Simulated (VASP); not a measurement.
Here is a VASP 6.6.1 calculation.

Contents of INCAR:

```
SYSTEM = CsH
PREC     = Accurate       ! precision mode
ENCUT    = 400            ! plane-wave cutoff, eV
EDIFF    = 1E-8           ! SCF threshold, eV
ISMEAR   = -1             ! smearing method
SIGMA    = 0.05           ! smearing width, eV
LREAL    = .False.        ! projectors in reciprocal space
LASPH    = .True.         ! aspherical terms in the spheres
NELM     = 120            ! most SCF steps
ALGO     = Normal         ! electronic algorithm
ISIF     = 2              ! what is computed and relaxed
LWAVE    = .False.        ! write WAVECAR
LCHARG   = .False.        ! write CHGCAR
GGA      = PE             ! functional
LEFG     = .True.       
NBANDS   = 12             ! bands
GGA_COMPAT= .False.
```

Contents of KPOINTS:

```
regular mesh
0
Gamma
  11 11 11
  0 0 0
```

POSCAR

```
CsH
1.0
    0.0000000000      3.4997807797      3.4997807797
    3.4997807797      0.0000000000      3.4997807797
    3.4997807797      3.4997807797      0.0000000000
Cs H
1 1
Direct
    0.0000000000      0.0000000000      0.0000000000
    0.2500000000      0.2500000000      0.2500000000
```

Potentials or basis: VASP PAW PBE potentials, release 64 (Cs_sv, H).

Launch:

```bash
$ cat potpaw_PBE.64/Cs_sv/POTCAR potpaw_PBE.64/H/POTCAR > POTCAR
$ mpirun -np 1 vasp_std > vasp.out
```

(1) What does it give for the band gap on the k mesh?

(2) What does it give for the pressure?

Answers

(1) 2.89 eV (least direct gap 2.93 eV).

(2) -0.1 GPa.

Caveat: spin-orbit coupling is left out, which moves the levels of the heavy elements; an odd mesh through Γ misses points on the zone boundary, where band edges can lie.

Cost: the VASP run behind this (2 atoms in its input) took 34 s (wall time) on one MPI rank of Intel Xeon 8481C. The host was shared, so the time is rough.
